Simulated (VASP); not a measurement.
Input of a VASP 6.6.1 run:

File INCAR:

```
PREC = Accurate ; ENCUT = 1000
EDIFF = 1E-8 ; ISMEAR = -1
SIGMA = 0.02 ; LREAL = F
LASPH = T ; NELM = 120
ALGO = Normal ; ISIF = 2
LWAVE = F ; LCHARG = F
GGA = PE ; LEFG = T
NBANDS = 44 ; GGA_COMPAT = F
```

The input KPOINTS:

```
Automatic mesh
0
Gamma
  5 5 5
```

File POSCAR:

```
CO2
1.0
    5.4942000000      0.0000000000      0.0000000000
    0.0000000000      5.4942000000      0.0000000000
    0.0000000000      0.0000000000      5.4942000000
C O
4 8
Direct
    0.0000000000      0.0000000000      0.0000000000
    0.5000000000      0.0000000000      0.5000000000
    0.5000000000      0.5000000000      0.0000000000
    0.0000000000      0.5000000000      0.5000000000
    0.1227033770      0.1227033770      0.1227033770
    0.3772966230      0.8772966230      0.6227033770
    0.6227033770      0.3772966230      0.8772966230
    0.8772966230      0.6227033770      0.3772966230
    0.8772966230      0.8772966230      0.8772966230
    0.6227033770      0.1227033770      0.3772966230
    0.3772966230      0.6227033770      0.1227033770
    0.1227033770      0.3772966230      0.6227033770
```

Potentials or basis: VASP PAW PBE potentials, release 64 (C_h, O_h).

The run is started by

```console
$ cat potpaw_PBE.64/C_h/POTCAR potpaw_PBE.64/O_h/POTCAR > POTCAR
$ mpirun -np 1 vasp_std > vasp.out
```

**Question.** Predict the largest force.

**Answer.** 0.021 eV/Å.

**Question.** What does it give for the band gap on the k mesh?

**Answer.** 6.87 eV.

**Question.** Predict the pressure.

**Answer.** 2.3 GPa.

Electric field gradients, principal values (V/Å²):
```tsv
atom	least	middle	greatest (by size)
1 C	25.590	25.590	-51.180
2 C	25.590	25.590	-51.180
3 C	25.590	25.590	-51.180
4 C	25.590	25.590	-51.180
5 O	-33.559	-33.559	67.119
6 O	-33.559	-33.559	67.119
7 O	-33.559	-33.559	67.119
8 O	-33.559	-33.559	67.119
9 O	-33.559	-33.559	67.119
10 O	-33.559	-33.559	67.119
11 O	-33.559	-33.559	67.119
12 O	-33.559	-33.559	67.119
```

Caveat: this functional lacks dispersion, which holds the molecules together, so the pressure and a relaxed volume are unreliable; without QUAD_EFG the Cq values of the log hold for a quadrupole moment of 1 mb, not for the nuclei; an odd mesh through Γ misses points on the zone boundary, where band edges can lie.

Run time: the VASP run behind this (12 atoms in its input) needed 3.6 min of wall time on one MPI rank of AMD EPYC 7R13 (Zen 3). The host was shared, so the time is rough.
